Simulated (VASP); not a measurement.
A run of VASP 6.6.1:

INCAR

```
PREC = Accurate ; ENCUT = 500
EDIFF = 1E-6 ; ISMEAR = 0
SIGMA = 0.01 ; LREAL = False
LASPH = True ; NELM = 120
ALGO = Normal ; ISIF = 2
LWAVE = False ; LCHARG = False
GGA = CA ; NBANDS = 26
GGA_COMPAT = False
```

KPOINTS

```
Automatic mesh
0
Gamma
  9 9 4
```

Contents of POSCAR:

```
CdSe
1.0
    4.2270817679      0.0000000000      0.0000000000
   -2.1135408839      3.6607601949      0.0000000000
    0.0000000000      0.0000000000      7.0452034395
Cd Se
2 2
Direct
    0.3333333333      0.6666666667      0.0024338926
    0.6666666667      0.3333333333      0.5024338926
    0.3333333333      0.6666666667      0.3735661074
    0.6666666667      0.3333333333      0.8735661074
```

Potentials or basis: VASP PAW LDA potentials, release 64 (Cd, Se).

The run is started by

```bash
$ cat potpaw_LDA.64/Cd/POTCAR potpaw_LDA.64/Se/POTCAR > POTCAR
$ mpirun -np 1 vasp_std > vasp.out
```

Hardware: 1 thread of Intel Xeon 8259CL, with other jobs on the host.

Q: Estimate the wall time of this run.

A: Wall time 2.1 min on 1 thread of Intel Xeon 8259CL, with other jobs on the host, peak memory 0.2 GiB. Counts: scf iterations 13, k points 36.
